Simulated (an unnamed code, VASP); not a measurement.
Two plane-wave programs on Al3Si2I

```
Al Si I
1.0
     8.01376    0.00000    0.00000
    -4.00688    6.94012    0.00000
     0.00000    0.00000    4.10949
Al Si I
3 2 1
Direct
  0.50000 0.00000 0.00000
  0.00000 0.50000 0.00000
  0.50000 0.50000 0.00000
  0.33333 0.66667 0.00000
  0.66667 0.33333 0.00000
  0.00000 0.00000 0.00000
```

Alike in both runs: functional PBE; k mesh 2 × 2 × 3; occupations gaussian, width 0.15 eV; no spin polarisation.

The unnamed code relaxed the structure, and its values are those at the end. VASP's run is a single point on that final structure, the one shown.

```csv
,VASP,unnamed code
version,VASP 6.6.1,unnamed code
potentials or method,"VASP PAW PBE potentials, release 64 (Al, Si, I)","scalar-relativistic, plane waves, PAW"
plane-wave cutoff (eV),500,420
valence electrons in the cell,24,34
```

|  | VASP | unnamed code | unnamed code less VASP |
| --- | --- | --- | --- |
| gap on the k mesh at the Fermi level (eV) | 0.28 | 0.28 | +0.001 |
| least direct gap on the mesh (eV) | 0.36 | 0.36 | -0.001 |
| pressure (GPa) | -0.2 | -0.2 | +0.01 |

VASP's potentials hold 24 valence electrons a cell and the unnamed code's 34, so a difference there can come from the potentials and not from the codes.

The k mesh is coarse, so the values compare programs but aren't converged. Neither program's run includes spin-orbit coupling.

Cost of the runs:

- unnamed code: 15 s of wall time on 1 thread of an Arm Neoverse V2, started by `dft run input.yaml --threads 1 --pin off --max-ram 2560MiB --backend cpu --events-out ev --progress --plain --runs-dir out`.

Each run was timed once on a host shared with other jobs, which can slow it. The unnamed code's time covers its whole relaxation, of 11 steps. The unnamed code was a development build. These times show the scale of the cost.
